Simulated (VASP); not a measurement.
# SiGe (buck sheet) in VASP: notebook

The runs below take SiGe (buck sheet) through single point, with PBEsol.

Program: VASP 6.6.1. These are calculated values, not measurements. Logs are shortened: lines on timing, memory, paths and dates and some standing lists are left out, and cuts for length are marked.

### 1 The cell of the first run

The cell holds a wire with vacuum, 6 atoms: a = 16.900 Å, b = 9.900 Å, c = 3.149 Å, α = 90.00°, β = 90.00°, γ = 90.00°.

### 2 Single point, PBEsol

Input file INCAR:

```
SYSTEM = SiGe
PREC     = Accurate       ! precision mode
ENCUT    = 520            ! plane-wave cutoff, eV
EDIFF    = 1E-6           ! SCF threshold, eV
ISMEAR   = 0              ! smearing method
SIGMA    = 0.05           ! smearing width, eV
LREAL    = .False.        ! projectors in reciprocal space
LASPH    = .True.         ! aspherical terms in the spheres
NELM     = 100            ! most SCF steps
ALGO     = Normal         ! electronic algorithm
ISIF     = 2              ! what is computed and relaxed
LWAVE    = .False.        ! write WAVECAR
LCHARG   = .False.        ! write CHGCAR
GGA      = PS             ! functional
NBANDS   = 36             ! bands
```

Input file KPOINTS:

```
regular mesh
0
Gamma
  1 1 23
  0 0 0
```

Input file POSCAR:

```
SiGe
1.0
   16.9000000000      0.0000000000      0.0000000000
    0.0000000000      9.9000000000      0.0000000000
    0.0000000000      0.0000000000      3.1485206104
Si Ge
3 3
Direct
    0.3551913690      0.4823634066      0.0000000000
    0.5737971066      0.6250191735      0.5000000000
    0.6206269044      0.3939455896      0.0000000000
    0.2512654900      0.4680206914      0.5000000000
    0.4931870069      0.5013358232      0.0000000000
    0.7059321231      0.5293153156      0.5000000000
```

Potentials or basis: VASP PAW PBE potentials, release 64 (Si, Ge_d).

On the command line:

```
$ cat potpaw_PBE.64/Si/POTCAR potpaw_PBE.64/Ge_d/POTCAR > POTCAR
$ mpirun -np 1 vasp_std > vasp.out
```

OUTCAR:

```text
SYSTEM = SiGe
   PREC = Accurate
   ENCUT = 520
   EDIFF = 1E-6
   ISMEAR = 0
   LREAL = .False.
   LASPH = .True.
   NELM = 100
   ISIF = 2
   GGA = PS

 ion  position               nearest neighbor table
   1  0.355  0.482  0.000-   5 2.34   4 2.36   4 2.36
   2  0.574  0.625  0.500-   5 2.42   5 2.42   6 2.43   3 2.89   3 2.89
   3  0.621  0.394  0.000-   5 2.40   6 2.52   6 2.52   2 2.89   2 2.89
   4  0.251  0.468  0.500-   1 2.36   1 2.36
   5  0.493  0.501  0.000-   1 2.34   3 2.40   2 2.42   2 2.42
   6  0.706  0.529  0.500-   2 2.43   3 2.52   3 2.52

  LATTYP: Found a simple orthorhombic cell.
 ALAT       =     3.1485206104
 B/A-ratio  =     3.1443338714
 C/A-ratio  =     5.3676002451

  Lattice vectors:

 A1 = (   0.0000000000,   0.0000000000,  -3.1485206104)
 A2 = (   0.0000000000,   9.9000000000,   0.0000000000)
 A3 = (  16.9000000000,   0.0000000000,   0.0000000000)

Analysis of symmetry for initial positions (statically):
=====================================================================
 Subroutine PRICEL returns:
 Original cell was already a primitive cell.

 Routine SETGRP: Setting up the symmetry group for a
 simple orthorhombic supercell.

 Subroutine GETGRP returns: Found  2 space group operations
 (whereof  2 operations were pure point group operations)
 out of a pool of  8 trial point group operations.

The static configuration has the point symmetry C_1h.

Analysis of symmetry for dynamics (positions and initial velocities):
=====================================================================
 Subroutine PRICEL returns:
 Original cell was already a primitive cell.

 Routine SETGRP: Setting up the symmetry group for a
 simple orthorhombic supercell.

 Subroutine GETGRP returns: Found  2 space group operations
 (whereof  2 operations were pure point group operations)
 out of a pool of  8 trial point group operations.

The dynamic configuration has the point symmetry C_1h.

 Subroutine INISYM returns: Found  2 space group operations
 (whereof  2 operations are pure point group operations),
 and found     1 'primitive' translations

----------------------------------------------------------------------------------------

                                     Primitive cell

  volume of cell :     526.7790

  direct lattice vectors                    reciprocal lattice vectors
    16.900000000  0.000000000  0.000000000     0.059171598  0.000000000  0.000000000
     0.000000000  9.900000000  0.000000000     0.000000000  0.101010101  0.000000000
     0.000000000  0.000000000  3.148520610     0.000000000  0.000000000  0.317609482

  length of vectors
    16.900000000  9.900000000  3.148520610     0.059171598  0.101010101  0.317609482

  position of ions in fractional coordinates (direct lattice)
     0.355191369  0.482363407  0.000000000
     0.573797107  0.625019174  0.500000000
     0.620626904  0.393945590  0.000000000
     0.251265490  0.468020691  0.500000000
     0.493187007  0.501335823  0.000000000
     0.705932123  0.529315316  0.500000000

  ion indices of the primitive-cell ions
   primitive index   ion index
                 1           1
                 2           2
                 3           3
                 4           4
                 5           5
                 6           6

----------------------------------------------------------------------------------------

 KPOINTS: regular mesh

Automatic generation of k-mesh.
 Grid dimensions read from file:
 generate k-points for:    1    1   23

 Generating k-lattice:

  Cartesian coordinates                     Fractional coordinates (reciprocal lattice)
     0.059171598  0.000000000  0.000000000     1.000000000  0.000000000  0.000000000
     0.000000000  0.101010101  0.000000000     0.000000000  1.000000000  0.000000000
     0.000000000  0.000000000  0.013809108     0.000000000  0.000000000  0.043478261

  Length of vectors
     0.059171598  0.101010101  0.013809108

  Shift w.r.t. Gamma in fractional coordinates (k-lattice)
     0.000000000  0.000000000  0.000000000

 Subroutine IBZKPT returns following result:
 ===========================================

 Found     12 irreducible k-points:

 Following reciprocal coordinates:
            Coordinates               Weight
  0.000000  0.000000  0.000000      1.000000
  0.000000  0.000000  0.043478      2.000000
  0.000000  0.000000  0.086957      2.000000
  0.000000  0.000000  0.130435      2.000000
  0.000000  0.000000  0.173913      2.000000
  0.000000  0.000000  0.217391      2.000000
  0.000000  0.000000  0.260870      2.000000
  0.000000  0.000000  0.304348      2.000000
  0.000000  0.000000  0.347826      2.000000
  0.000000  0.000000  0.391304      2.000000
  0.000000  0.000000  0.434783      2.000000
  0.000000  0.000000  0.478261      2.000000
   k-points           NKPTS =     12   k-points in BZ     NKDIM =     12   number of bands    NBANDS=     36
   number of dos      NEDOS =    301   number of ions     NIONS =      6
   total plane-waves  NPLWV = 241920
   dimension x,y,z NGX =   126 NGY =   80 NGZ =   24
   dimension x,y,z NGXF=   252 NGYF=  160 NGZF=   48
   ions per type =               3   3
   NGX,Y,Z   is equivalent  to a cutoff of  12.39, 13.43, 12.67 a.u.
   NGXF,Y,Z  is equivalent  to a cutoff of  24.79, 26.87, 25.34 a.u.
 SYSTEM =  SiGe
   PREC   = accura    normal or accurate (medium, high low for compatibility)
   ISTART =      0    job   : 0-new  1-cont  2-samecut
   ICHARG =      2    charge: 1-file 2-atom 10-const
   ISPIN  =      1    spin polarized calculation?
   LNONCOLLINEAR =      F non collinear calculations
   LSORBIT =      F    spin-orbit coupling
   LASPH  =      T    aspherical Exc in radial PAW
   ENCUT  =  520.0 eV  38.22 Ry    6.18 a.u.  31.42 18.41  5.85*2*pi/ulx,y,z
   NELM   =    100;   NELMIN=  2; NELMDL= -5     # of ELM steps
   EDIFF  = 0.1E-05   stopping-criterion for ELM
   LREAL  =      F    real-space projection
   EDIFFG = 0.1E-04   stopping-criterion for IOM
   NSW    =      0    number of steps for IOM
   IBRION =     -1    ionic relax: 0-MD 1-quasi-New 2-CG
   NFREE  =      0    steps in history (QN), initial steepest desc. (CG)
   ISIF   =      2    stress and relaxation
   ISYM   =      2    0-nonsym 1-usesym 2-fastsym
   POTIM  = 0.5000    time-step for ionic-motion
   TEBEG  =    0.0;   TEEND  =   0.0 temperature during run
   PSTRESS=    0.0 pullay stress
   NELECT =      54.0000    total number of electrons
   NUPDOWN=      -1.0000    fix difference up-down
   EMIN   =  10.00;   EMAX   =-10.00  energy-range for DOS
   EFERMI =   0.00;   METHOD = LEGACY
   ISMEAR =     0;   SIGMA  =   0.05  broadening in eV -4-tet -1-fermi 0-gaus
   EFERMI_NEDOS =   21; number of points for ismear=-14 and -15
   IALGO  =     38    algorithm
   IMIX   =      4    mixing-type and parameters
     AMIX     =   0.40;   BMIX     =  1.00
     AMIX_MAG =   1.60;   BMIX_MAG =  1.00
  volume/ion in A,a.u.               =      87.80       592.48
  Fermi-wavevector in a.u.,A,eV,Ry     =   0.766178  1.447867  7.987020  0.587029
  Thomas-Fermi vector in A             =   1.866461
   LORBIT       =      0    0 simple, 1 ext, 2 COOP (PROOUT), +10 PAW based schemes
   GGA     = PS    functional components
   LHFCALC =     F    Hartree Fock is set to
   AEXX    =    0.0000 exact exchange contribution
   IVDW    =     0    specifies the selected vdW correction
   LEPSILON=     F    determine dielectric tensor
   LRPA    =     F    only Hartree local field effects (RPA)
 non-spin polarized calculation
 Gauss-broadening in eV      SIGMA  =   0.05
  energy-cutoff  :      520.00
  volume of cell :      526.78
 maximum number of plane-waves:     14244
 NGX is ok and might be reduce to   126
   NGX = 63   NGY = 37   NGZ = 11

 number of electron      54.0000018 magnetization

 Free energy of the ion-electron system (eV)
  ---------------------------------------------------
  ext. energy  EPLUGINS =         0.00000000
  ---------------------------------------------------
  free energy    TOTEN  =       -26.78264372 eV

  energy without entropy =      -26.78264367  energy(sigma->0) =      -26.78264370

 E-fermi :  -2.0503     XC(G=0):  -3.4711

 val. band max:       -2.2226542469   @ k =   0.0000   0.0000   0.0870
 cond. band min:      -1.8794568619   @ k =   0.0000   0.0000   0.1304
 fundamental gap:      0.3431973850
 Fermi energy:        -2.0503018276

 k-point     1 :       0.0000    0.0000    0.0000
  band No.  band energies     occupation
      1     -26.8013      2.00000
      2     -26.7718      2.00000
      3     -26.7664      2.00000
      4     -26.7560      2.00000
      5     -26.7382      2.00000
      6     -26.5989      2.00000
[... 28 lines left out ...]
     35       2.2595      0.00000
     36       2.3695      0.00000

 k-point     2 :       0.0000    0.0000    0.0435
  band No.  band energies     occupation
      1     -26.8002      2.00000
      2     -26.7723      2.00000
      3     -26.7663      2.00000
      4     -26.7559      2.00000
      5     -26.7386      2.00000
      6     -26.5979      2.00000
[... 28 lines left out ...]
     35       2.3760      0.00000
     36       2.4003      0.00000

 k-point     3 :       0.0000    0.0000    0.0870
  band No.  band energies     occupation
      1     -26.7972      2.00000
      2     -26.7736      2.00000
      3     -26.7661      2.00000
      4     -26.7556      2.00000
      5     -26.7398      2.00000
      6     -26.5951      2.00000
[... 28 lines left out ...]
     35       2.4599      0.00000
     36       2.5437      0.00000
[... 274 lines left out ...]
 k-point    11 :       0.0000    0.0000    0.4348
  band No.  band energies     occupation
      1     -26.7961      2.00000
      2     -26.7661      2.00000
      3     -26.7589      2.00000
      4     -26.7565      2.00000
      5     -26.7380      2.00000
      6     -26.5707      2.00000
[... 28 lines left out ...]
     35       1.5601      0.00000
     36       2.1975      0.00000

 k-point    12 :       0.0000    0.0000    0.4783
  band No.  band energies     occupation
      1     -26.7970      2.00000
      2     -26.7658      2.00000
      3     -26.7596      2.00000
      4     -26.7562      2.00000
      5     -26.7362      2.00000
      6     -26.5715      2.00000
[... 28 lines left out ...]
     35       1.1378      0.00000
     36       2.4937      0.00000

------------------------ aborting loop because EDIFF is reached ----------------------------------------

  FORCE on cell =-STRESS in cart. coord.  units (eV):
  Direction    XX          YY          ZZ          XY          YZ          ZX
  --------------------------------------------------------------------------------------
  -------------------------------------------------------------------------------------
  Total        0.0323757     -0.1501228     -0.0511567     -0.0001858      0.0000000      0.0000000
  in kB        0.0984694     -0.4565925     -0.1555909     -0.0005652      0.0000000      0.0000000
  external PRESSURE =      -0.1712380 kB  Pullay stress =       0.0000000 kB

 VOLUME and BASIS-vectors are now :
 -----------------------------------------------------------------------------
  energy-cutoff  :      520.00
  volume of cell :      526.78
      direct lattice vectors                 reciprocal lattice vectors
    16.900000000  0.000000000  0.000000000     0.059171598  0.000000000  0.000000000
     0.000000000  9.900000000  0.000000000     0.000000000  0.101010101  0.000000000
     0.000000000  0.000000000  3.148520610     0.000000000  0.000000000  0.317609482

 POSITION                                       TOTAL-FORCE (eV/Angst)
 -----------------------------------------------------------------------------------
      6.00273      4.77540      0.00000         0.006536      0.000849      0.000000
      9.69717      6.18769      1.57426         0.000604     -0.021269      0.000000
     10.48859      3.90006      0.00000        -0.003183      0.005978      0.000000
      4.24639      4.63340      1.57426        -0.003864      0.000369      0.000000
      8.33486      4.96322      0.00000        -0.011936      0.008878      0.000000
     11.93025      5.24022      1.57426         0.011842      0.005195      0.000000
 -----------------------------------------------------------------------------------
    total drift:                                0.003027     -0.000788      0.000002

  FREE ENERGIE OF THE ION-ELECTRON SYSTEM (eV)
  ---------------------------------------------------
  free  energy   TOTEN  =       -26.7826437194 eV

  energy  without entropy=      -26.7826436745  energy(sigma->0) =      -26.78264370
```

It took 3.6 min on 1 thread of Intel Xeon Platinum 8488C (Sapphire Rapids), shared host; peak memory 0.62 GiB.

Results:

```yaml
Free_energy: -26.7826 eV
Largest_force: 0.021 eV/Å
Band_gap_on_the_k_mesh: zero (band 27 reaches -1.06 eV, above the bottom of band 28 at -2.92 eV)
```

Forces on the atoms (eV/Å):
```
Si   0.007  0.001  0.000
Si   0.001 -0.021  0.000
Si  -0.003  0.006  0.000
Ge  -0.004  0.000  0.000
Ge  -0.012  0.009  0.000
Ge   0.012  0.005  0.000
```

Caveat: the PAW data sets were made with another functional, which shifts forces and pressure a little.

### 3 Single point, PBEsol

This run uses another cell than the first one, of 108.88 Å³/atom, 1.240 times its volume.

Input file INCAR:

```
SYSTEM = SiGe
PREC = Accurate
ENCUT = 520
EDIFF = 1E-7
ISMEAR = 0
SIGMA = 0.05
LREAL = .False.
LASPH = .True.
NELM = 80
ALGO = Normal
ISIF = 2
LWAVE = .False.
LCHARG = .True.
GGA = PS
LELF = .True.
LVHAR = .True.
NBANDS = 36
```

Input file KPOINTS:

```
Automatic mesh
0
Gamma
  1 1 23
  0 0 0
```

Input file POSCAR:

```
SiGe
1.0
   16.9000000000      0.0000000000      0.0000000000
    0.0000000000      9.9000000000      0.0000000000
    0.0000000000      0.0000000000      3.9046774807
Si Ge
3 3
Direct
    0.3332569087      0.4715904058      0.0000000000
    0.5333486183      0.4715904058      0.5000000000
    0.7334403278      0.4715904058      0.0000000000
    0.2665596722      0.5284095942      0.5000000000
    0.4666513817      0.5284095942      0.0000000000
    0.6667430913      0.5284095942      0.5000000000
```

Potentials or basis: VASP PAW PBE potentials, release 64 (Si, Ge_d).

On the command line:

```
$ cat potpaw_PBE.64/Si/POTCAR potpaw_PBE.64/Ge_d/POTCAR > POTCAR
$ mpirun -np 1 vasp_std > vasp.out
```

OUTCAR:

```text
SYSTEM = SiGe
   PREC = Accurate
   ENCUT = 520
   EDIFF = 1E-7
   ISMEAR = 0
   LREAL = .False.
   LASPH = .True.
   NELM = 80
   ISIF = 2
   GGA = PS

 ion  position               nearest neighbor table
   1  0.333  0.472  0.000-   5 2.32   4 2.32   4 2.32
   2  0.533  0.472  0.500-   6 2.32   5 2.32   5 2.32
   3  0.733  0.472  0.000-   6 2.32   6 2.32
   4  0.267  0.528  0.500-   1 2.32   1 2.32
   5  0.467  0.528  0.000-   1 2.32   2 2.32   2 2.32
   6  0.667  0.528  0.500-   2 2.32   3 2.32   3 2.32

  LATTYP: Found a simple orthorhombic cell.
[... 660 lines left out ...]
  -------------------------------------------------------------------------------------
  Total        1.7508886      0.1835008     -0.3502510     -0.0516350      0.0000000      0.0000000
  in kB        4.2940000      0.4500300     -0.8589798     -0.1266333      0.0000000      0.0000000
  external PRESSURE =       1.2950167 kB  Pullay stress =       0.0000000 kB

 VOLUME and BASIS-vectors are now :
 -----------------------------------------------------------------------------
  energy-cutoff  :      520.00
  volume of cell :      653.29
      direct lattice vectors                 reciprocal lattice vectors
    16.900000000  0.000000000  0.000000000     0.059171598  0.000000000  0.000000000
     0.000000000  9.900000000  0.000000000     0.000000000  0.101010101  0.000000000
     0.000000000  0.000000000  3.904677481     0.000000000  0.000000000  0.256103098

 POSITION                                       TOTAL-FORCE (eV/Angst)
 -----------------------------------------------------------------------------------
      5.63204      4.66875      0.00000         0.067303     -0.204595      0.000000
      9.01359      4.66875      1.95234        -0.195432      0.045135      0.000000
     12.39514      4.66875      0.00000         0.219814     -0.124078      0.000000
      4.50486      5.23125      1.95234        -0.321666      0.167821      0.000000
      7.88641      5.23125      0.00000         0.214351     -0.050292      0.000000
     11.26796      5.23125      1.95234         0.015631      0.166009      0.000000
 -----------------------------------------------------------------------------------
    total drift:                                0.000070      0.000666     -0.000006

  FREE ENERGIE OF THE ION-ELECTRON SYSTEM (eV)
  ---------------------------------------------------
  free  energy   TOTEN  =       -25.6348660879 eV

  energy  without entropy=      -25.6299412541  energy(sigma->0) =      -25.63240367
```

stdout:

```text
POSCAR found type information on POSCAR SiGe
 POSCAR found :  2 types and       6 ions
 scaLAPACK will be used
 -----------------------------------------------------------------------------
|                                                                             |
|                                                                             |
|     You enforced a specific xc type in the INCAR file but a different       |
|     I HOPE YOU KNOW WHAT YOU ARE DOING!                                     |
|                                                                             |
 -----------------------------------------------------------------------------

 LDA part: xc-table for (Slater+PW92), standard interpolation
 POSCAR, INCAR and KPOINTS ok, starting setup
 FFT: planning ... GRIDC
 FFT: planning ... GRID_SOFT
 FFT: planning ... GRID
 WAVECAR not read
 entering main loop
```

Wall time 6.4 min (1 thread of Intel Xeon Platinum 8488C (Sapphire Rapids), shared host); peak memory 0.74 GiB.

Results:

```
Free energy   : -25.6349 eV
Largest force : 0.363 eV/Å
```

Forces on the atoms (eV/Å):
```
Si   0.067 -0.205  0.000
Si  -0.195  0.045  0.000
Si   0.220 -0.124  0.000
Ge  -0.322  0.168  0.000
Ge   0.214 -0.050  0.000
Ge   0.016  0.166  0.000
```

Levels at points of the mesh, in eV from the Fermi level:
```csv
k point,band 25,band 26,band 27,band 28,band 29,band 30
"(0.00, 0.00, 0.00)",-1.25,-0.77,-0.64,0.59,1.61,1.76
```

Caveat: the PAW data sets were made with another functional, which shifts forces and pressure a little.
